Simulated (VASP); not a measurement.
# Mg (Pm-3m) in VASP: a series of runs, part 2 of 2

VASP 6.6.1. The steps go on from the part before.

### 3 Relaxation of cell and atoms, PBE, target pressure 30 GPa, at which the enthalpy is minimised

This run uses another cell than the first one, of 25.67 Å³/atom.

INCAR reads:

```
SYSTEM = Mg
ALGO = Normal
EDIFF = 1E-7
EDIFFG = -0.01
ENCUT = 600
GGA = PE
GGA_COMPAT = .FALSE.
IBRION = 2
ISIF = 3
ISMEAR = -1
LASPH = .TRUE.
LCHARG = .FALSE.
LREAL = .FALSE.
LWAVE = .FALSE.
NELM = 120
NELMIN = 4
NSW = 50
PREC = Accurate
PSTRESS = 300.0
SIGMA = 0.05
```

KPOINTS reads:

```
k-points
0
G
  15 15 15
  0 0 0
```

POSCAR reads:

```
Mg
1.0
    2.9500000000      0.0000000000      0.0000000000
    0.0000000000      2.9500000000      0.0000000000
    0.0000000000      0.0000000000      2.9500000000
Mg
1
Direct
    0.0000000000      0.0000000000      0.0000000000
```

Potentials or basis: VASP PAW PBE potentials, release 64 (Mg).

Started as:

```sh
> cat potpaw_PBE.64/Mg/POTCAR > POTCAR
> mpirun -np 1 vasp_std > vasp.out
```

OUTCAR:

```text
SYSTEM = Mg
   EDIFF = 1E-7
   EDIFFG = -0.01
   ENCUT = 600
   GGA = PE
   IBRION = 2
   ISIF = 3
   ISMEAR = -1
   LASPH = .TRUE.
   LREAL = .FALSE.
   NELM = 120
   NELMIN = 4
   NSW = 50
   PREC = Accurate
   PSTRESS = 300.0

 ion  position               nearest neighbor table
   1  0.000  0.000  0.000-

  LATTYP: Found a simple cubic cell.
 ALAT       =     2.9500000000

  Lattice vectors:

 A1 = (   2.9500000000,   0.0000000000,   0.0000000000)
 A2 = (   0.0000000000,   2.9500000000,   0.0000000000)
 A3 = (   0.0000000000,   0.0000000000,   2.9500000000)

Analysis of symmetry for initial positions (statically):
=====================================================================
 Subroutine PRICEL returns:
 Original cell was already a primitive cell.

 Routine SETGRP: Setting up the symmetry group for a
 simple cubic supercell.

 Subroutine GETGRP returns: Found 48 space group operations
 (whereof 48 operations were pure point group operations)
 out of a pool of 48 trial point group operations.

The static configuration has the point symmetry O_h .

Analysis of symmetry for dynamics (positions and initial velocities):
=====================================================================
 Subroutine PRICEL returns:
 Original cell was already a primitive cell.

 Routine SETGRP: Setting up the symmetry group for a
 simple cubic supercell.

 Subroutine GETGRP returns: Found 48 space group operations
 (whereof 48 operations were pure point group operations)
 out of a pool of 48 trial point group operations.

The dynamic configuration has the point symmetry O_h .

 Subroutine INISYM returns: Found 48 space group operations
 (whereof 48 operations are pure point group operations),
 and found     1 'primitive' translations

----------------------------------------------------------------------------------------

                                     Primitive cell

  volume of cell :      25.6724

  direct lattice vectors                    reciprocal lattice vectors
     2.950000000  0.000000000  0.000000000     0.338983051  0.000000000  0.000000000
     0.000000000  2.950000000  0.000000000     0.000000000  0.338983051  0.000000000
     0.000000000  0.000000000  2.950000000     0.000000000  0.000000000  0.338983051

  length of vectors
     2.950000000  2.950000000  2.950000000     0.338983051  0.338983051  0.338983051

  position of ions in fractional coordinates (direct lattice)
     0.000000000  0.000000000  0.000000000

  ion indices of the primitive-cell ions
   primitive index   ion index
                 1           1

----------------------------------------------------------------------------------------

 KPOINTS: k-points

Automatic generation of k-mesh.
 Grid dimensions read from file:
 generate k-points for:   15   15   15

 Generating k-lattice:

  Cartesian coordinates                     Fractional coordinates (reciprocal lattice)
     0.022598870  0.000000000  0.000000000     0.066666667  0.000000000  0.000000000
     0.000000000  0.022598870  0.000000000     0.000000000  0.066666667  0.000000000
     0.000000000  0.000000000  0.022598870     0.000000000  0.000000000  0.066666667

  Length of vectors
     0.022598870  0.022598870  0.022598870

  Shift w.r.t. Gamma in fractional coordinates (k-lattice)
     0.000000000  0.000000000  0.000000000

 Subroutine IBZKPT returns following result:
 ===========================================

 Found    120 irreducible k-points:

 Following reciprocal coordinates:
            Coordinates               Weight
  0.000000  0.000000  0.000000      1.000000
  0.066667  0.000000  0.000000      6.000000
  0.133333  0.000000  0.000000      6.000000
  0.200000  0.000000  0.000000      6.000000
  0.266667  0.000000  0.000000      6.000000
  0.333333  0.000000  0.000000      6.000000
[... 16 lines left out ...]
  0.266667  0.200000  0.000000     24.000000
  0.333333  0.200000  0.000000     24.000000
 [... further k-points ...]
   k-points           NKPTS =    120   k-points in BZ     NKDIM =    120   number of bands    NBANDS=      5
   number of dos      NEDOS =    301   number of ions     NIONS =      1
   total plane-waves  NPLWV =  13824
   dimension x,y,z NGX =    24 NGY =   24 NGZ =   24
   dimension x,y,z NGXF=    48 NGYF=   48 NGZF=   48
   ions per type =               1
   NGX,Y,Z   is equivalent  to a cutoff of  13.53, 13.53, 13.53 a.u.
   NGXF,Y,Z  is equivalent  to a cutoff of  27.05, 27.05, 27.05 a.u.
 SYSTEM =  Mg
   PREC   = accura    normal or accurate (medium, high low for compatibility)
   ISTART =      0    job   : 0-new  1-cont  2-samecut
   ICHARG =      2    charge: 1-file 2-atom 10-const
   ISPIN  =      1    spin polarized calculation?
   LNONCOLLINEAR =      F non collinear calculations
   LSORBIT =      F    spin-orbit coupling
   LASPH  =      T    aspherical Exc in radial PAW
   ENCUT  =  600.0 eV  44.10 Ry    6.64 a.u.   5.89  5.89  5.89*2*pi/ulx,y,z
   NELM   =    120;   NELMIN=  4; NELMDL= -5     # of ELM steps
   EDIFF  = 0.1E-06   stopping-criterion for ELM
   LREAL  =      F    real-space projection
   EDIFFG = -.1E-01   stopping-criterion for IOM
   NSW    =     50    number of steps for IOM
   IBRION =      2    ionic relax: 0-MD 1-quasi-New 2-CG
   NFREE  =      1    steps in history (QN), initial steepest desc. (CG)
   ISIF   =      3    stress and relaxation
   ISYM   =      2    0-nonsym 1-usesym 2-fastsym
   POTIM  = 0.5000    time-step for ionic-motion
   TEBEG  =    0.0;   TEEND  =   0.0 temperature during run
   PSTRESS=  300.0 pullay stress
   NELECT =       2.0000    total number of electrons
   NUPDOWN=      -1.0000    fix difference up-down
   EMIN   =  10.00;   EMAX   =-10.00  energy-range for DOS
   EFERMI =   0.00;   METHOD = LEGACY
   ISMEAR =    -1;   SIGMA  =   0.05  broadening in eV -4-tet -1-fermi 0-gaus
   EFERMI_NEDOS =   21; number of points for ismear=-14 and -15
   IALGO  =     38    algorithm
   IMIX   =      4    mixing-type and parameters
     AMIX     =   0.40;   BMIX     =  1.00
     AMIX_MAG =   1.60;   BMIX_MAG =  1.00
  volume/ion in A,a.u.               =      25.67       173.25
  Fermi-wavevector in a.u.,A,eV,Ry     =   0.699192  1.321280  6.651463  0.488869
  Thomas-Fermi vector in A             =   1.783003
   LORBIT       =      0    0 simple, 1 ext, 2 COOP (PROOUT), +10 PAW based schemes
   GGA     = PE    functional components
   LHFCALC =     F    Hartree Fock is set to
   AEXX    =    0.0000 exact exchange contribution
   IVDW    =     0    specifies the selected vdW correction
   LEPSILON=     F    determine dielectric tensor
   LRPA    =     F    only Hartree local field effects (RPA)
 conjugate gradient relaxation of ions
 non-spin polarized calculation
  energy-cutoff  :      600.00
  volume of cell :       25.67
 maximum number of plane-waves:       877
 NGX is ok and might be reduce to    24

--------------------------------------- Ionic step        1  -------------------------------------------

 number of electron       2.0000000 magnetization

 Free energy of the ion-electron system (eV)
  ---------------------------------------------------
  ext. energy  EPLUGINS =         0.00000000
  ---------------------------------------------------
  free energy    TOTEN  =        -1.11383495 eV

  energy without entropy =       -1.10994824  energy(sigma->0) =       -1.11189160

 E-fermi :   2.0146     XC(G=0):  -8.1199

 val. band max:        1.9787301968   @ k =   0.4000   0.1333   0.0667
 cond. band min:       2.1138487136   @ k =   0.4000   0.4000   0.2667
 fundamental gap:      0.1351185169
 Fermi energy:         2.0146044996

 k-point     1 :       0.0000    0.0000    0.0000
  band No.  band energies     occupation
      1      -4.4266      2.00000
      2      10.3775      0.00000
      3      10.3775      0.00000
      4      11.9984      0.00000
      5      11.9984      0.00000

 k-point     2 :       0.0667    0.0000    0.0000
  band No.  band energies     occupation
      1      -4.3498      2.00000
      2       9.3099      0.00000
      3      10.4451      0.00000
      4      12.0617      0.00000
      5      12.0617      0.00000
[... 590 lines left out ...]
  FREE ENERGIE OF THE ION-ELECTRON SYSTEM (eV)
  ---------------------------------------------------
  free  energy   TOTEN  =        -0.4591419259 eV

  energy  without entropy=       -0.4559199216  energy(sigma->0) =       -0.45753092

  enthalpy is  TOTEN    =         2.6766958693 eV   P V=        3.1358377952

--------------------------------------- Ionic step        7  -------------------------------------------

 number of electron       2.0000000 magnetization

 Free energy of the ion-electron system (eV)
  ---------------------------------------------------
  ext. energy  EPLUGINS =         0.00000000
  ---------------------------------------------------
  free energy    TOTEN  =        -0.44576474 eV

  energy without entropy =       -0.44252608  energy(sigma->0) =       -0.44414541

 E-fermi :   4.6044     XC(G=0):  -9.5291

 val. band max:        4.5181624223   @ k =   0.4000   0.1333   0.0000
 cond. band min:       4.6117631834   @ k =   0.4000   0.1333   0.0667
 fundamental gap:      0.0936007611
 Fermi energy:         4.6043977806

 k-point     1 :       0.0000    0.0000    0.0000
  band No.  band energies     occupation
      1      -3.8437      2.00000
      2      14.5399      0.00000
      3      14.5399      0.00000
      4      18.1943      0.00000
      5      18.1943      0.00000

 k-point     2 :       0.0667    0.0000    0.0000
  band No.  band energies     occupation
      1      -3.7405      2.00000
      2      13.5748      0.00000
      3      14.6314      0.00000
      4      18.2658      0.00000
      5      18.2658      0.00000
[... 198 lines left out ...]
 POSITION                                       TOTAL-FORCE (eV/Angst)
 -----------------------------------------------------------------------------------
      0.00000      0.00000     -0.00000         0.000000     -0.000000      0.000000
 -----------------------------------------------------------------------------------
    total drift:                               -0.000000      0.000000      0.000000

  FREE ENERGIE OF THE ION-ELECTRON SYSTEM (eV)
  ---------------------------------------------------
  free  energy   TOTEN  =        -0.4457647400 eV

  energy  without entropy=       -0.4425260759  energy(sigma->0) =       -0.44414541

  enthalpy is  TOTEN    =         2.6765845139 eV   P V=        3.1223492539

 reached required accuracy - stopping structural energy minimisation
```

OSZICAR:

```text
N       E                     dE             d eps       ncg     rms          rms(c)
DAV:   1    -0.189986378773E+00   -0.18999E+00   -0.77900E+02  1255   0.302E+02
DAV:   2    -0.111970423228E+01   -0.92972E+00   -0.85417E+00  1520   0.159E+01
DAV:   3    -0.112552502863E+01   -0.58208E-02   -0.58072E-02  1745   0.146E+00
[... 46 lines left out ...]
   6 F= 0.26766959E+01 E0= 0.26783069E+01  d E =-.180972E-03
       N       E                     dE             d eps       ncg     rms          rms(c)
DAV:   1    -0.445766156629E+00    0.13376E-01   -0.41344E-04  1275   0.114E-01    0.802E-03
DAV:   2    -0.445765149527E+00    0.10071E-05   -0.39866E-06  1455   0.173E-02    0.503E-03
DAV:   3    -0.445764758309E+00    0.39122E-06   -0.38538E-07  1335   0.351E-03    0.184E-04
DAV:   4    -0.445764739994E+00    0.18315E-07   -0.34448E-09   605   0.483E-04
   7 F= 0.26765845E+01 E0= 0.26782038E+01  d E =-.292327E-03
```

CONTCAR:

```text
Mg
   1.00000000000000
     2.5548001669903133   -0.0000000000000000   -0.0000000000000000
     0.0000000000000000    2.5548001669903133   -0.0000000000000000
    -0.0000000000000000    0.0000000000000000    2.5548001669903133
  Mg
     1
Direct
     0.0000000000000000    0.0000000000000000    0.0000000000000000

  0.00000000E+00  0.00000000E+00  0.00000000E+00
```

Wall time 24 s (1 thread of Intel Xeon (Emerald Rapids), shared host); peak memory 0.16 GiB.

What came out:

| Property | Result |
| --- | --- |
| Free energy | -0.4458 eV |
| Relaxed volume | 16.68 Å³/atom |
| Relaxed cell | a = 2.555 Å, b = 2.555 Å, c = 2.555 Å, α = 90.00°, β = 90.00°, γ = 90.00° |
| Space group after relaxing (to 0.1 Å) | Pm-3m (No. 221) |
| Energy change on relaxing (the run minimises the enthalpy) | +668.1 meV/atom |
| Ionic steps | 7 |
| Pressure after relaxing | 30.0 GPa |
| Band gap on the k mesh | zero (bands 1 and 2 overlap by 7.18 eV) |

The path:
```tsv
step	energy change (eV)	largest force (eV/Å)	pressure (GPa)	volume (Å³)
1	0.0000	0.0000	1.83	25.67
2	2.0947	0.0000	83.69	12.29
3	0.6225	0.0000	28.31	16.93
4	0.6609	0.0000	29.74	16.71
5	0.6900	0.0000	30.82	16.56
6	0.6547	0.0000	29.51	16.75
7	0.6681	0.0000	30.00	16.68
```

Final structure:
```
Mg
1.0
     2.55480    0.00000    0.00000
     0.00000    2.55480    0.00000
     0.00000    0.00000    2.55480
Mg
1
Direct
  0.00000 0.00000 0.00000
```

Caveat: the cell is relaxed towards a set pressure, so the run minimises the enthalpy, not the energy; the volume moved by over 15 % at a fixed basis, so the end points are rough.

### 4 Relaxation of cell and atoms, PBE, target pressure 10 GPa, at which the enthalpy is minimised

This run uses another cell than the first one, of 25.67 Å³/atom.

INCAR reads:

```
SYSTEM = Mg
PREC = Accurate
ENCUT = 600
EDIFF = 1E-7
ISMEAR = -1
SIGMA = 0.05
LREAL = .FALSE.
LASPH = .TRUE.
NELM = 120
ALGO = Normal
ISIF = 3
LWAVE = .FALSE.
LCHARG = .FALSE.
GGA = PE
IBRION = 2
NSW = 50
EDIFFG = -0.01
PSTRESS = 100.0
GGA_COMPAT = .FALSE.
NELMIN = 4
```

KPOINTS reads:

```
regular mesh
0
G
  15 15 15
  0 0 0
```

POSCAR is that of step 3.

Potentials or basis: VASP PAW PBE potentials, release 64 (Mg).

Started as:

```sh
> cat potpaw_PBE.64/Mg/POTCAR > POTCAR
> mpirun -np 1 vasp_std > vasp.out
```

OUTCAR:

```text
SYSTEM = Mg
   PREC = Accurate
   ENCUT = 600
   EDIFF = 1E-7
   ISMEAR = -1
   LREAL = .FALSE.
   LASPH = .TRUE.
   NELM = 120
   ISIF = 3
   GGA = PE
   IBRION = 2
   NSW = 50
   EDIFFG = -0.01
   PSTRESS = 100.0
   NELMIN = 4

 ion  position               nearest neighbor table
   1  0.000  0.000  0.000-

  LATTYP: Found a simple cubic cell.
 ALAT       =     2.9500000000

  Lattice vectors:

 A1 = (   2.9500000000,   0.0000000000,   0.0000000000)
 A2 = (   0.0000000000,   2.9500000000,   0.0000000000)
 A3 = (   0.0000000000,   0.0000000000,   2.9500000000)

Analysis of symmetry for initial positions (statically):
=====================================================================
 Subroutine PRICEL returns:
 Original cell was already a primitive cell.
[... 249 lines left out ...]
  free energy    TOTEN  =        -0.96364482 eV

  energy without entropy =       -0.96027932  energy(sigma->0) =       -0.96196207

 E-fermi :   3.0508     XC(G=0):  -8.7227

 val. band max:        3.0115317950   @ k =   0.4000   0.1333   0.0667
 cond. band min:       3.1653842129   @ k =   0.4000   0.4000   0.2667
 fundamental gap:      0.1538524179
 Fermi energy:         3.0507686537

 k-point     1 :       0.0000    0.0000    0.0000
  band No.  band energies     occupation
      1      -4.2283      2.00000
      2      12.0945      0.00000
      3      12.0945      0.00000
      4      14.5165      0.00000
      5      14.5165      0.00000
[... 177 lines left out ...]
 k-point    24 :       0.3333    0.2000    0.0000
  band No.  band energies     occupation
      1      -1.2945      2.00000
      2       4.8269      0.00000
      3       9.7131      0.00000
      4      14.9514      0.00000
      5      16.8386      0.00000

 [... further k-points ...]

------------------------ aborting loop because EDIFF is reached ----------------------------------------

  FORCE on cell =-STRESS in cart. coord.  units (eV):
  Direction    XX          YY          ZZ          XY          YZ          ZX
  --------------------------------------------------------------------------------------
  -------------------------------------------------------------------------------------
  Total        1.3226623      1.3226623      1.3226623     -0.0000000      0.0000000     -0.0000000
  in kB      100.0926453    100.0926453    100.0926453     -0.0000000      0.0000000     -0.0000000
  external PRESSURE =       0.0926453 kB  Pullay stress =     100.0000000 kB
[... 20 lines left out ...]
  energy  without entropy=       -0.9602793212  energy(sigma->0) =       -0.96196207

  enthalpy is  TOTEN    =         0.3577931819 eV   P V=        1.3214380051

 reached required accuracy - stopping structural energy minimisation
```

It took 24 s on 1 thread of Intel Xeon 8481C, shared host; peak memory 0.15 GiB.

What came out:

```yaml
Free_energy: -0.9636 eV
Relaxed_volume: 21.17 Å³/atom
Relaxed_cell: a = 2.766 Å, b = 2.766 Å, c = 2.766 Å, α = 90.00°, β = 90.00°, γ = 90.00°
Space_group_after_relaxing_to_0.1_Å: Pm-3m (No. 221)
Energy_change_on_relaxing_the_run_minimises_the_enthalpy: +150.2 meV/atom
Ionic_steps: 3
Pressure_after_relaxing: 10.0 GPa
Band_gap_on_the_k_mesh: zero (bands 1 and 2 overlap by 6.40 eV)
```

The path:
| step | energy change (eV) | largest force (eV/Å) | pressure (GPa) | volume (Å³) |
| --- | --- | --- | --- | --- |
| 1 | 0.0000 | 0.0000 | 1.83 | 25.67 |
| 2 | 0.1543 | 0.0000 | 10.19 | 21.11 |
| 3 | 0.1502 | 0.0000 | 10.01 | 21.17 |

Final structure:
```
CELL_PARAMETERS angstrom
2.76643 0.00000 0.00000
0.00000 2.76643 0.00000
0.00000 0.00000 2.76643
ATOMIC_POSITIONS crystal
Mg 0.00000 0.00000 0.00000
```

Caveat: the cell is relaxed towards a set pressure, so the run minimises the enthalpy, not the energy; the volume moved by over 15 % at a fixed basis, so the end points are rough.

### 5 Overview

```csv
task,cell,gap on the mesh (eV),pressure (GPa)
single point,"a = 2.554 Å, 1 atom",none,30.2
relaxation of cell and atoms,"relaxed to 30 GPa from a = 2.950 Å, 1 atom",none,30.0
relaxation of cell and atoms,"relaxed to 10 GPa from a = 2.950 Å, 1 atom",none,10.0
```

Alike in all rows: level PBE; potentials or basis VASP PAW PBE potentials, release 64 (Mg); no spin polarisation; k mesh 15 × 15 × 15; cutoff (eV) 600; smearing fermi-dirac 0.05 eV.

Caveats: the cell is relaxed towards a set pressure, so the run minimises the enthalpy, not the energy (at least some runs); the volume moved by over 15 % at a fixed basis, so the end points are rough (at least some runs); the cell stands under pressure (at least some runs).

Total energies depend on the potentials used, so only differences within one code and one set of settings carry meaning.

The gap in the log of VASP goes by the Fermi energy; the results here count the filled bands.